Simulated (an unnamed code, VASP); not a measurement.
**Al2O3 in VASP and in the unnamed code**

```
CELL_PARAMETERS angstrom
2.37890 1.37346 4.33074
-2.37890 1.37346 4.33074
0.00000 -2.74691 4.33074
ATOMIC_POSITIONS crystal
Al 0.35198 0.35198 0.35198
Al 0.14802 0.14802 0.14802
Al 0.64802 0.64802 0.64802
Al 0.85198 0.85198 0.85198
O 0.55564 0.94436 0.25000
O 0.25000 0.55564 0.94436
O 0.94436 0.25000 0.55564
O 0.44436 0.05564 0.75000
O 0.75000 0.44436 0.05564
O 0.05564 0.75000 0.44436
```

Change from the starting cell: strained cell.

Alike in both runs: functional LDA; k mesh 6 × 6 × 6; occupations gaussian, width 0.02 eV; no spin polarisation.

The unnamed code relaxed the structure, and its values are those at the end. VASP's run is a single point on that final structure, the one shown.

```csv
,VASP,unnamed code
version,VASP 6.6.1,unnamed code
potentials or method,"VASP PAW LDA potentials, release 64 (Al, O), cutoff 520 eV","scalar-relativistic, plane waves, PAW"
valence electrons in the cell,48,48
```

The unnamed code gave:

- gap on the k mesh at the Fermi level (eV): 6.20
- least direct gap on the mesh (eV): 6.20
- pressure (GPa): -5.0

Q: Which values does VASP return?

A: gap on the k mesh at the Fermi level (eV): 6.21; least direct gap on the mesh (eV): 6.21; pressure (GPa): -4.2.

LDA's correlation is that of Perdew and Zunger in VASP and of Perdew and Wang (1992) in the unnamed code. The unnamed code's warnings: stress scf threshold loose.

How long it took:

|  | VASP | unnamed code |
| --- | --- | --- |
| wall time | not given | 2.3 s |
| run on | 1 core | 8 threads |
| processor | AMD EPYC 9R14 (Zen 4) | Intel Xeon 6975P-C (Granite Rapids) |
| launch command | `mpirun -np 1 vasp_std > vasp.out` | `dft run input.yaml --threads 8 --pin off --max-ram 22528MiB --backend cpu --events-out ev --progress --plain --runs-dir out` |

Each time is that of a single run on a host shared with other jobs, which can slow it. The unnamed code's time covers its whole relaxation, of 4 steps. The unnamed code was a development build. These times show the scale of the cost.
